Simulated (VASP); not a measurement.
# CsBr (Pm-3m) in VASP: further runs

CsBr is run at these levels: PBEsol; tasks: single point.

All numbers are computed with VASP 6.6.1; they aren't measurements. Logs are shortened: lines on timing, memory, paths and dates and some standing lists are left out, and cuts for length are marked.

**1. The cell of the first run**

Symmetry: Pm-3m, No. 221, cubic system. Conventional cell: a = 4.267 Å, b = 4.267 Å, c = 4.267 Å, α = 90.00°, β = 90.00°, γ = 90.00°. Within 4.9 Å of Cs (site symmetry m-3m) lie 8 Br at 3.70 Å and 6 Cs at 4.27 Å. Within 4.9 Å of Br (site symmetry m-3m) lie 8 Cs at 3.70 Å and 6 Br at 4.27 Å.

**2. Single point, PBEsol (38.85 Å³/atom)**

The input, INCAR:

```
ALGO = Normal ; EDIFF = 1E-6
ENCUT = 500 ; GGA = PS
GGA_COMPAT = False ; ISIF = 2
ISMEAR = -1 ; LASPH = True
LCHARG = True ; LELF = True
LREAL = False ; LVHAR = True
LWAVE = False ; NBANDS = 15
NELM = 120 ; PREC = Accurate
SIGMA = 0.05
```

The input, KPOINTS:

```
k-points
0
Gamma
  6 6 6
```

The input, POSCAR:

```
CsBr
1.0
    4.2671606992      0.0000000000      0.0000000000
    0.0000000000      4.2671606992      0.0000000000
    0.0000000000      0.0000000000      4.2671606992
Cs Br
1 1
Direct
    0.0000000000      0.0000000000      0.0000000000
    0.5000000000      0.5000000000      0.5000000000
```

Potentials or basis: VASP PAW PBE potentials, release 64 (Cs_sv, Br).

Started as:

```sh
$ cat potpaw_PBE.64/Cs_sv/POTCAR potpaw_PBE.64/Br/POTCAR > POTCAR
$ mpirun -np 1 vasp_std > vasp.out
```

OUTCAR:

```text
EDIFF = 1E-6
   ENCUT = 500
   GGA = PS
   ISIF = 2
   ISMEAR = -1
   LASPH = True
   LREAL = False
   NELM = 120
   PREC = Accurate

 ion  position               nearest neighbor table
   1  0.000  0.000  0.000-
   2  0.500  0.500  0.500-

  LATTYP: Found a simple cubic cell.
 ALAT       =     4.2671606992

  Lattice vectors:

 A1 = (   4.2671606992,   0.0000000000,   0.0000000000)
 A2 = (   0.0000000000,   4.2671606992,   0.0000000000)
 A3 = (   0.0000000000,   0.0000000000,   4.2671606992)

Analysis of symmetry for initial positions (statically):
=====================================================================
 Subroutine PRICEL returns:
 Original cell was already a primitive cell.

 Routine SETGRP: Setting up the symmetry group for a
 simple cubic supercell.

 Subroutine GETGRP returns: Found 48 space group operations
 (whereof 48 operations were pure point group operations)
 out of a pool of 48 trial point group operations.

The static configuration has the point symmetry O_h .

Analysis of symmetry for dynamics (positions and initial velocities):
=====================================================================
 Subroutine PRICEL returns:
 Original cell was already a primitive cell.

 Routine SETGRP: Setting up the symmetry group for a
 simple cubic supercell.

 Subroutine GETGRP returns: Found 48 space group operations
 (whereof 48 operations were pure point group operations)
 out of a pool of 48 trial point group operations.

The dynamic configuration has the point symmetry O_h .

 Subroutine INISYM returns: Found 48 space group operations
 (whereof 48 operations are pure point group operations),
 and found     1 'primitive' translations

----------------------------------------------------------------------------------------

                                     Primitive cell

  volume of cell :      77.6993

  direct lattice vectors                    reciprocal lattice vectors
     4.267160699  0.000000000  0.000000000     0.234347865  0.000000000  0.000000000
     0.000000000  4.267160699  0.000000000     0.000000000  0.234347865  0.000000000
     0.000000000  0.000000000  4.267160699     0.000000000  0.000000000  0.234347865

  length of vectors
     4.267160699  4.267160699  4.267160699     0.234347865  0.234347865  0.234347865

  position of ions in fractional coordinates (direct lattice)
     0.000000000  0.000000000  0.000000000
     0.500000000  0.500000000  0.500000000

  ion indices of the primitive-cell ions
   primitive index   ion index
                 1           1
                 2           2

----------------------------------------------------------------------------------------

 KPOINTS: k-points

Automatic generation of k-mesh.
 Grid dimensions read from file:
 generate k-points for:    6    6    6

 Generating k-lattice:

  Cartesian coordinates                     Fractional coordinates (reciprocal lattice)
     0.039057978  0.000000000  0.000000000     0.166666667  0.000000000  0.000000000
     0.000000000  0.039057978  0.000000000     0.000000000  0.166666667  0.000000000
     0.000000000  0.000000000  0.039057978     0.000000000  0.000000000  0.166666667

  Length of vectors
     0.039057978  0.039057978  0.039057978

  Shift w.r.t. Gamma in fractional coordinates (k-lattice)
     0.000000000  0.000000000  0.000000000

 Subroutine IBZKPT returns following result:
 ===========================================

 Found     20 irreducible k-points:

 Following reciprocal coordinates:
            Coordinates               Weight
  0.000000  0.000000  0.000000      1.000000
  0.166667  0.000000  0.000000      6.000000
  0.333333  0.000000  0.000000      6.000000
  0.500000  0.000000  0.000000      3.000000
  0.166667  0.166667  0.000000     12.000000
  0.333333  0.166667  0.000000     24.000000
[... 12 lines left out ...]
  0.500000  0.500000  0.333333      6.000000
  0.500000  0.500000  0.500000      1.000000
   k-points           NKPTS =     20   k-points in BZ     NKDIM =     20   number of bands    NBANDS=     15
   number of dos      NEDOS =    301   number of ions     NIONS =      2
   total plane-waves  NPLWV =  32768
   dimension x,y,z NGX =    32 NGY =   32 NGZ =   32
   dimension x,y,z NGXF=    64 NGYF=   64 NGZF=   64
   ions per type =               1   1
   NGX,Y,Z   is equivalent  to a cutoff of  12.47, 12.47, 12.47 a.u.
   NGXF,Y,Z  is equivalent  to a cutoff of  24.93, 24.93, 24.93 a.u.
 SYSTEM =  unknown system
   PREC   = accura    normal or accurate (medium, high low for compatibility)
   ISTART =      0    job   : 0-new  1-cont  2-samecut
   ICHARG =      2    charge: 1-file 2-atom 10-const
   ISPIN  =      1    spin polarized calculation?
   LNONCOLLINEAR =      F non collinear calculations
   LSORBIT =      F    spin-orbit coupling
   LASPH  =      T    aspherical Exc in radial PAW
   ENCUT  =  500.0 eV  36.75 Ry    6.06 a.u.   7.78  7.78  7.78*2*pi/ulx,y,z
   NELM   =    120;   NELMIN=  2; NELMDL= -5     # of ELM steps
   EDIFF  = 0.1E-05   stopping-criterion for ELM
   LREAL  =      F    real-space projection
   EDIFFG = 0.1E-04   stopping-criterion for IOM
   NSW    =      0    number of steps for IOM
   IBRION =     -1    ionic relax: 0-MD 1-quasi-New 2-CG
   NFREE  =      0    steps in history (QN), initial steepest desc. (CG)
   ISIF   =      2    stress and relaxation
   ISYM   =      2    0-nonsym 1-usesym 2-fastsym
   POTIM  = 0.5000    time-step for ionic-motion
   TEBEG  =    0.0;   TEEND  =   0.0 temperature during run
   PSTRESS=    0.0 pullay stress
   NELECT =      16.0000    total number of electrons
   NUPDOWN=      -1.0000    fix difference up-down
   EMIN   =  10.00;   EMAX   =-10.00  energy-range for DOS
   EFERMI =   0.00;   METHOD = LEGACY
   ISMEAR =    -1;   SIGMA  =   0.05  broadening in eV -4-tet -1-fermi 0-gaus
   EFERMI_NEDOS =   21; number of points for ismear=-14 and -15
   IALGO  =     38    algorithm
   IMIX   =      4    mixing-type and parameters
     AMIX     =   0.40;   BMIX     =  1.00
     AMIX_MAG =   1.60;   BMIX_MAG =  1.00
  volume/ion in A,a.u.               =      38.85       262.17
  Fermi-wavevector in a.u.,A,eV,Ry     =   0.966739  1.826871 12.715787  0.934584
  Thomas-Fermi vector in A             =   2.096566
   LORBIT       =      0    0 simple, 1 ext, 2 COOP (PROOUT), +10 PAW based schemes
   GGA     = PS    functional components
   LHFCALC =     F    Hartree Fock is set to
   AEXX    =    0.0000 exact exchange contribution
   IVDW    =     0    specifies the selected vdW correction
   LEPSILON=     F    determine dielectric tensor
   LRPA    =     F    only Hartree local field effects (RPA)
 non-spin polarized calculation
  energy-cutoff  :      500.00
  volume of cell :       77.70
 maximum number of plane-waves:      2008
 NGX is ok and might be reduce to    32
   NGX = 15   NGY = 15   NGZ = 15

 number of electron      15.9999997 magnetization

 Free energy of the ion-electron system (eV)
  ---------------------------------------------------
  ext. energy  EPLUGINS =         0.00000000
  ---------------------------------------------------
  free energy    TOTEN  =        -6.34664018 eV

  energy without entropy =       -6.34664018  energy(sigma->0) =       -6.34664018

 E-fermi :   0.8065     XC(G=0):  -8.3381

 val. band max:       -0.3422770709   @ k =   0.0000   0.0000   0.0000
 cond. band min:       4.0308687231   @ k =   0.0000   0.0000   0.0000
 fundamental gap:      4.3731457940
 Fermi energy:         0.8065060632

 k-point     1 :       0.0000    0.0000    0.0000
  band No.  band energies     occupation
      1     -20.0792      2.00000
      2     -12.7460      2.00000
      3      -6.6489      2.00000
      4      -6.6489      2.00000
      5      -6.6489      2.00000
      6      -0.3423      2.00000
      7      -0.3423      2.00000
      8      -0.3423      2.00000
      9       4.0309      0.00000
     10       4.4388      0.00000
     11       4.4388      0.00000
     12       8.8009      0.00000
     13       8.8009      0.00000
     14       8.8009      0.00000
     15      11.7407      0.00000

 k-point     2 :       0.1667    0.0000    0.0000
  band No.  band energies     occupation
      1     -20.0648      2.00000
      2     -12.7504      2.00000
      3      -6.7607      2.00000
      4      -6.6206      2.00000
      5      -6.6206      2.00000
      6      -0.7813      2.00000
      7      -0.3980      2.00000
      8      -0.3980      2.00000
      9       4.6217      0.00000
     10       4.7090      0.00000
     11       5.0696      0.00000
     12       8.6418      0.00000
     13       8.6418      0.00000
     14       8.9481      0.00000
     15      10.2978      0.00000

 k-point     3 :       0.3333    0.0000    0.0000
  band No.  band energies     occupation
      1     -20.0357      2.00000
      2     -12.7613      2.00000
      3      -6.9613      2.00000
      4      -6.5624      2.00000
      5      -6.5624      2.00000
      6      -1.4598      2.00000
      7      -0.5136      2.00000
      8      -0.5136      2.00000
      9       5.1095      0.00000
     10       6.0852      0.00000
     11       6.4890      0.00000
     12       8.5169      0.00000
     13       8.5169      0.00000
     14       8.6247      0.00000
     15       9.3133      0.00000
[... 271 lines left out ...]
 k-point    19 :       0.5000    0.5000    0.3333
  band No.  band energies     occupation
      1     -19.9368      2.00000
      2     -12.5782      2.00000
      3      -7.1304      2.00000
      4      -7.1304      2.00000
      5      -6.9336      2.00000
      6      -1.4302      2.00000
      7      -1.4302      2.00000
      8      -1.3360      2.00000
      9       7.1953      0.00000
     10       7.2584      0.00000
     11       7.4657      0.00000
     12       7.4657      0.00000
     13       9.4680      0.00000
     14       9.4680      0.00000
     15      11.0941      0.00000

 k-point    20 :       0.5000    0.5000    0.5000
  band No.  band energies     occupation
      1     -19.9250      2.00000
      2     -12.5570      2.00000
      3      -7.0766      2.00000
      4      -7.0766      2.00000
      5      -7.0766      2.00000
      6      -1.5914      2.00000
      7      -1.5914      2.00000
      8      -1.5914      2.00000
      9       7.9827      0.00000
     10       7.9827      0.00000
     11       7.9827      0.00000
     12       8.7580      0.00000
     13       8.7580      0.00000
     14       8.7580      0.00000
     15      11.1508      0.00000

------------------------ aborting loop because EDIFF is reached ----------------------------------------

  FORCE on cell =-STRESS in cart. coord.  units (eV):
  Direction    XX          YY          ZZ          XY          YZ          ZX
  --------------------------------------------------------------------------------------
  -------------------------------------------------------------------------------------
  Total       -0.1025988     -0.1025988     -0.1025988     -0.0000000     -0.0000000     -0.0000000
  in kB       -2.1156121     -2.1156121     -2.1156121     -0.0000000     -0.0000000     -0.0000000
  external PRESSURE =      -2.1156121 kB  Pullay stress =       0.0000000 kB

 VOLUME and BASIS-vectors are now :
 -----------------------------------------------------------------------------
  energy-cutoff  :      500.00
  volume of cell :       77.70
      direct lattice vectors                 reciprocal lattice vectors
     4.267160699  0.000000000  0.000000000     0.234347865  0.000000000  0.000000000
     0.000000000  4.267160699  0.000000000     0.000000000  0.234347865  0.000000000
     0.000000000  0.000000000  4.267160699     0.000000000  0.000000000  0.234347865

 POSITION                                       TOTAL-FORCE (eV/Angst)
 -----------------------------------------------------------------------------------
      0.00000      0.00000      0.00000         0.000000      0.000000      0.000000
      2.13358      2.13358      2.13358         0.000000      0.000000      0.000000
 -----------------------------------------------------------------------------------
    total drift:                                0.000000      0.000000     -0.000000

  FREE ENERGIE OF THE ION-ELECTRON SYSTEM (eV)
  ---------------------------------------------------
  free  energy   TOTEN  =        -6.3466401772 eV

  energy  without entropy=       -6.3466401771  energy(sigma->0) =       -6.34664018
```

Wall time 10 s (1 thread of Intel Xeon 6975P-C (Granite Rapids), shared host); peak memory 0.18 GiB.

What came out:

```yaml
Free_energy: -6.3466 eV
Pressure: -0.2 GPa
Band_gap_on_the_k_mesh: 4.37 eV
```

Levels at points of the mesh, in eV from the valence-band top:
| k point | band 5 | band 6 | band 7 | band 8 | band 9 | band 10 | band 11 | band 12 |
| --- | --- | --- | --- | --- | --- | --- | --- | --- |
| (0.00, 0.00, 0.00) | -6.31 | 0.00 | 0.00 | 0.00 | 4.37 | 4.78 | 4.78 | 9.14 |
| (0.50, 0.00, 0.00) | -6.19 | -1.40 | -0.23 | -0.23 | 5.83 | 7.27 | 7.67 | 8.17 |
| (0.50, 0.50, 0.00) | -6.12 | -0.59 | -0.59 | -0.01 | 5.14 | 5.38 | 7.17 | 7.17 |
| (0.50, 0.50, 0.50) | -6.73 | -1.25 | -1.25 | -1.25 | 8.33 | 8.33 | 8.33 | 9.10 |

Caveat: the PAW data sets were made with another functional, which shifts forces and pressure a little; spin-orbit coupling is left out, which moves the levels of the heavy elements.

**3. Single point, PBEsol (39.66 Å³/atom)**

This run uses another cell than the first one, of 39.66 Å³/atom.

The input, INCAR:

```
SYSTEM = CsBr
PREC = Accurate
ENCUT = 500
EDIFF = 1E-6
ISMEAR = -1
SIGMA = 0.05
LREAL = .False.
LASPH = .True.
NELM = 120
ALGO = Normal
ISIF = 2
LWAVE = .False.
LCHARG = .False.
GGA = PS
NBANDS = 15
GGA_COMPAT = .False.
```

The input, KPOINTS:

```
Automatic mesh
0
Gamma
  6 6 6
  0 0 0
```

The input, POSCAR:

```
CsBr
1.0
    4.2965903236      0.0000000000      0.0000000000
    0.0000000000      4.2965903236      0.0000000000
    0.0000000000      0.0000000000      4.2965903236
Cs Br
1 1
Direct
    0.0000000000      0.0000000000      0.0000000000
    0.5000000000      0.5000000000      0.5000000000
```

Potentials or basis: VASP PAW PBE potentials, release 64 (Cs_sv, Br).

Started as:

```sh
$ cat potpaw_PBE.64/Cs_sv/POTCAR potpaw_PBE.64/Br/POTCAR > POTCAR
$ mpirun -np 1 vasp_std > vasp.out
```

It took 7.2 s on 1 thread of Intel Xeon 6975P-C (Granite Rapids), shared host; peak memory 0.18 GiB.

The run converged. Its results:

* Free energy: -6.3432 eV
* Pressure: -0.5 GPa
* Band gap on the k mesh: 4.30 eV

Levels at points of the mesh, in eV from the valence-band top:
```csv
k point,band 4,band 5,band 6,band 7,band 8,band 9,band 10,band 11,band 12,band 13
"(0.00, 0.00, 0.00)",-6.34,-6.34,0.00,0.00,0.00,4.30,4.81,4.81,9.08,9.08
"(0.50, 0.00, 0.00)",-6.23,-6.23,-1.35,-0.21,-0.21,5.84,7.17,7.56,8.18,8.82
"(0.50, 0.50, 0.00)",-6.93,-6.17,-0.58,-0.58,0.00,5.14,5.37,7.15,7.15,10.92
"(0.50, 0.50, 0.50)",-6.75,-6.75,-1.20,-1.20,-1.20,8.23,8.23,8.23,9.00,9.00
```

Caveat: the PAW data sets were made with another functional, which shifts forces and pressure a little; spin-orbit coupling is left out, which moves the levels of the heavy elements.
